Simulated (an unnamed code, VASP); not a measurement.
**SiO2: VASP beside the unnamed code**

The input INCAR:

```
SYSTEM = SiO2
PREC = Accurate
ENCUT = 600
EDIFF = 1E-6
ISMEAR = -1
SIGMA = 0.01
LREAL = .False.
LASPH = .True.
NELM = 120
ALGO = Normal
ISIF = 2
LWAVE = .False.
LCHARG = .False.
GGA = PE
NBANDS = 34
GGA_COMPAT = .False.
```

Contents of KPOINTS:

```
Automatic mesh
0
Gamma
  4 4 4
  0 0 0
```

The input POSCAR:

```
SiO2
1.0
    5.0208190287      0.0000000000      0.0000000000
   -2.5104095144      4.3481568267      0.0000000000
    0.0000000000      0.0000000000      5.5092742089
Si O
3 6
Direct
    0.0000000005      0.4764746703      0.3333333301
    0.5235253400      0.5235253398      0.0000000000
    0.4764746703      0.0000000001      0.6666666701
    0.1585800907      0.7441371904      0.5388505001
    0.5855571008      0.8414199103      0.8721838302
    0.2558628102      0.4144429000      0.2055171700
    0.4144429005      0.2558628103      0.7944828302
    0.8414199099      0.5855570997      0.1278161700
    0.7441371900      0.1585800899      0.4611495001
```

Input for the unnamed code:

```yaml
crystal:
  lattice:
    - [5.0208190287, 0.0, 0.0]
    - [-2.5104095144, 4.3481568267, 0.0]
    - [0.0, 0.0, 5.5092742089]
  atoms:
    - { symbol: Si, position: [5.0e-10, 0.4764746703, 0.3333333301] }
    - { symbol: Si, position: [0.52352534, 0.5235253398, 0.0] }
    - { symbol: Si, position: [0.4764746703, 1.0e-10, 0.6666666701] }
    - { symbol: O, position: [0.1585800907, 0.7441371904, 0.5388505001] }
    - { symbol: O, position: [0.5855571008, 0.8414199103, 0.8721838302] }
    - { symbol: O, position: [0.2558628102, 0.4144429, 0.20551717] }
    - { symbol: O, position: [0.4144429005, 0.2558628103, 0.7944828302] }
    - { symbol: O, position: [0.8414199099, 0.5855570997, 0.12781617] }
    - { symbol: O, position: [0.74413719, 0.1585800899, 0.4611495001] }
basis:
  ecutwfc: 500.0
  ecutrho_ratio: 4
  xc_grid: 2
  precision: f64
hamiltonian:
  pseudopotentials: { kind: paw, paw: { folder: soft_1 } }
  xc: pbe
scf:
  max_iter: 60
  occupations: { method: fermi_dirac, width: 0.01 }
kpoints:
  mp_grid: { grid: [4, 4, 4] }
  band_path: { path: [VBM, CBM], npoints: 1 }
checkpoint:
  write: "../edges0.r2scanh.run"
  compress: false
  write_wavefunctions: true
  write_every: 100000
```

Alike in both runs: task single point; functional PBE; k mesh 4 × 4 × 4; occupations fermi-dirac, width 0.01 eV; no spin polarisation.

```csv
,VASP,unnamed code
version,VASP 6.6.1,unnamed code
potentials or method,"VASP PAW PBE potentials, release 64 (Si, O), cutoff 600 eV",plane-wave PAW DFT
valence electrons in the cell,48,48
```

|  | VASP | unnamed code | unnamed code less VASP |
| --- | --- | --- | --- |
| gap on the k mesh at the Fermi level (eV) | 5.70 | 5.70 | +0.004 |

How long it took:

- unnamed code: 8.7 s of wall time on 8 threads of an Intel Xeon Platinum 8259CL (Skylake/Cascade Lake), started by `dft run input.yaml --threads 8 --pin off --max-ram 18841MiB --backend cpu --events-out ev --progress --plain --runs-dir out`.

Each run was timed once on a shared host, so it is rough. A run may also have computed things that aren't shown. The unnamed code was a development build. These times show the scale of the cost.
